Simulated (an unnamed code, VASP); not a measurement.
## Two plane-wave programs on SiO2

File POSCAR:

```
SiO2
1.0
    4.9791701692      0.0000000000      0.0000000000
    0.0000000000      4.9791701692      0.0000000000
    0.0000000000      0.0000000000      6.9148790897
Si O
4 8
Direct
    0.3024587797      0.3024587797      0.0000000000
    0.1975412203      0.8024587797      0.2500000000
    0.6975412203      0.6975412203      0.5000000000
    0.8024587797      0.1975412203      0.7500000000
    0.2381684668      0.1092705793      0.1814546301
    0.3907294207      0.7381684668      0.4314546301
    0.7618315332      0.8907294207      0.6814546301
    0.6092705793      0.2618315332      0.9314546301
    0.7381684668      0.3907294207      0.5685453699
    0.8907294207      0.7618315332      0.3185453699
    0.2618315332      0.6092705793      0.0685453699
    0.1092705793      0.2381684668      0.8185453699
```

INCAR.step1

```
SYSTEM = SiO2
  PREC = Accurate
  ENCUT = 520
  EDIFF = 1E-5
  ISMEAR = 0
  SIGMA = 0.01
  LREAL = .False.
  LASPH = .True.
  NELM = 100
  ALGO = Normal
  ISIF = 2
  LWAVE = .True.
  LCHARG = .False.
  NBANDS = 44
  GGA = PE
  KPAR = 4
```

INCAR.step2

```
SYSTEM = SiO2
  PREC = Accurate
  ENCUT = 520
  EDIFF = 1E-6
  ISMEAR = 0
  SIGMA = 0.01
  LREAL = .False.
  LASPH = .True.
  NELM = 100
  ALGO = Normal
  ISIF = 2
  LWAVE = .False.
  LCHARG = .False.
  GGA = PE
  LHFCALC = .True.
  HFSCREEN = 0.2079
  PRECFOCK = Fast
  NBANDS = 44
  ISTART = 1
  KPAR = 4
```

KPOINTS

```
regular mesh
0
Gamma
  4 4 2
  0 0 0
```

Input for the unnamed code:

```yaml
crystal:
  lattice:
    - [4.9791701692, 0.0, 0.0]
    - [0.0, 4.9791701692, 0.0]
    - [0.0, 0.0, 6.9148790897]
  atoms:
    - { symbol: Si, position: [0.3024587797, 0.3024587797, 0.0] }
    - { symbol: Si, position: [0.1975412203, 0.8024587797, 0.25] }
    - { symbol: Si, position: [0.6975412203, 0.6975412203, 0.5] }
    - { symbol: Si, position: [0.8024587797, 0.1975412203, 0.75] }
    - { symbol: O, position: [0.2381684668, 0.1092705793, 0.1814546301] }
    - { symbol: O, position: [0.3907294207, 0.7381684668, 0.4314546301] }
    - { symbol: O, position: [0.7618315332, 0.8907294207, 0.6814546301] }
    - { symbol: O, position: [0.6092705793, 0.2618315332, 0.9314546301] }
    - { symbol: O, position: [0.7381684668, 0.3907294207, 0.5685453699] }
    - { symbol: O, position: [0.8907294207, 0.7618315332, 0.3185453699] }
    - { symbol: O, position: [0.2618315332, 0.6092705793, 0.0685453699] }
    - { symbol: O, position: [0.1092705793, 0.2381684668, 0.8185453699] }
kpoints:
  mp_grid: { grid: [4, 4, 2] }
  band_path:
    path:
      - [0.0, 0.0, 0.0]
      - [0.0, 0.5, 0.0]
      - [0.5, 0.5, 0.0]
      - [0.0, 0.0, 0.5]
      - [0.0, 0.5, 0.5]
      - [0.5, 0.5, 0.5]
    npoints: 1
hamiltonian:
  xc: hse06
scf:
  occupations: { method: fixed }
  n_extra_bands: 7
output:
  forces: true
  stress: true
  eigenvalues: true
```

Alike in both runs: task single point; functional HSE06; k mesh 4 × 4 × 2; no spin polarisation.

|  | VASP | unnamed code |
| --- | --- | --- |
| version | VASP 6.6.1 | unnamed code |
| potentials or method | VASP PAW PBE potentials, release 64 (Si, O) | plane waves, PAW |
| plane-wave cutoff (eV) | 520 | 420 |
| occupations | gaussian, width 0.01 eV | fixed |
| valence electrons in the cell | 64 | 64 |

The unnamed code gave:

* gap on the k mesh at the Fermi level (eV): 7.51
* pressure (GPa): 0.0
* traceless stress, the component that is largest in VASP (GPa): -0.05
* rms of the force components (eV/Å): 0.030

Problem. What did VASP give for the same quantities?

Solution. gap on the k mesh at the Fermi level (eV): 7.52; pressure (GPa): 0.0; traceless stress, the component that is largest in VASP (GPa): -0.08; rms of the force components (eV/Å): 0.040.

Atom by atom the forces differ by 0.014 eV/Å (rms over components). The unnamed code's warnings: stress exchange threshold loose, stress scf threshold loose.

The k mesh is coarse, so the values compare programs but aren't converged.

Run times:

|  | unnamed code | VASP |
| --- | --- | --- |
| wall time | 46 s | not given |
| run on | 2 threads | 4 cores (one MPI rank each) |
| processor | AMD EPYC 7R13 (Zen 3) | Intel Xeon 6975P-C (Granite Rapids) |
| GPUs | 1 NVIDIA H100 GPU | none |
| launch command | not recorded | `mpirun -np 4 vasp_std > vasp.out` |

Each run was timed once on a host shared with other jobs, which can slow it. A run may also have computed things that aren't shown. The unnamed code was a development build. These times show the scale of the cost.
